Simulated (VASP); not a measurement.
A run of VASP 6.6.1 is set up as follows.

INCAR

```
SYSTEM = LiCl
  PREC = Accurate
  ENCUT = 600
  EDIFF = 1E-6
  ISMEAR = 0
  SIGMA = 0.02
  LREAL = .False.
  LASPH = .True.
  NELM = 80
  ALGO = Normal
  ISIF = 3
  LWAVE = .False.
  LCHARG = .False.
  GGA = PS
  IBRION = 2
  NSW = 80
  EDIFFG = -0.01
```

Contents of KPOINTS:

```
Automatic mesh
0
Gamma
  8 8 8
  0 0 0
```

Contents of POSCAR:

```
LiCl
1.0
    0.0000000000      2.6944024430      2.6944024430
    2.6944024430      0.0000000000      2.6944024430
    2.6944024430      2.6944024430      0.0000000000
Li Cl
1 1
Direct
    0.0000000000      0.0000000000      0.0000000000
    0.5000000000      0.5000000000      0.5000000000
```

Potentials or basis: VASP PAW PBE potentials, release 64 (Li_sv, Cl).

Run with:

```bash
$ cat potpaw_PBE.64/Li_sv/POTCAR potpaw_PBE.64/Cl/POTCAR > POTCAR
$ mpirun -np 1 vasp_std > vasp.out
```

(1) What does it give for the relaxed volume?

(2) Predict the band gap on the k mesh.

(3) Predict the space group after relaxing (to 0.05 Å).

## Answers

(1) 16.21 Å³/atom.

(2) 6.37 eV, direct.

(3) Fm-3m (No. 225).

Caveat: the cutoff is under 1.25 times the usual one of these potentials, so pressure, stress and relaxed cells hold a basis-set (Pulay) error; the volume moved by over 15 % at a fixed basis, so the end points are rough; the PAW data sets were made with another functional, which shifts forces and pressure a little.

The PBEsol cell relaxation behind this (2 atoms in its input) took 34 s (wall time) on one MPI rank of Intel Xeon Platinum 8488C (Sapphire Rapids). The host was shared with other jobs, which can slow a run.
